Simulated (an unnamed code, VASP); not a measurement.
# One calculation of HfSiO4, two programs

```
Hf Si O
1.0
     4.89429    0.00000    0.00000
     0.00000    4.89429    0.00000
     0.00000    0.00000    2.62918
Hf Si O
1 1 4
Direct
  0.50000 0.50000 0.00000
  0.00000 0.00000 0.50000
  0.29840 0.00000 0.00000
  0.70160 0.00000 0.00000
  0.00000 0.29840 0.00000
  0.00000 0.70160 0.00000
```

Alike in both runs: task single point; functional PBE; k mesh 8 × 8 × 14; occupations gaussian, width 0.1 eV; no spin polarisation.

|  | VASP | unnamed code |
| --- | --- | --- |
| version | VASP 6.6.1 | unnamed code |
| potentials or method | VASP PAW PBE potentials, release 64 (Hf_pv, Si, O) | scalar-relativistic, plane waves, PAW |
| plane-wave cutoff (eV) | 520 | 420 |
| valence electrons in the cell | 38 | 54 |

The unnamed code gave:

| Quantity | Value |
| --- | --- |
| gap on the k mesh at the Fermi level (eV) | none |
| pressure (GPa) | 0.0 |
| traceless stress, the component that is largest in VASP (GPa) | 0.01 |
| rms of the force components (eV/Å) | 0.000 |

Question: Estimate VASP's values.

Answer: gap on the k mesh at the Fermi level (eV): none; pressure (GPa): -0.3; traceless stress, the component that is largest in VASP (GPa): 0.54; rms of the force components (eV/Å): 0.031.

Atom by atom the forces differ by 0.031 eV/Å (rms over components). A gap of «none» marks a metal or a gap that the smearing closes. VASP's potentials hold 38 valence electrons a cell and the unnamed code's 54, so a difference there can come from the potentials and not from the codes.

Spin-orbit coupling is off throughout.

Run times:

|  | VASP | unnamed code |
| --- | --- | --- |
| wall time | not given | 127 s |
| run on | 1 core | 1 thread |
| processor | Intel Xeon 8259CL | Intel Xeon Platinum 8259CL (Skylake/Cascade Lake) |
| launch command | `mpirun -np 1 vasp_std > vasp.out` | `dft run input.yaml --threads 1 --pin off --max-ram 2560MiB --backend cpu --events-out ev --progress --plain --runs-dir out` |

Each time is that of a single run on a host shared with other jobs, which can slow it. A time includes anything else that the run computed. The unnamed code was a development build.
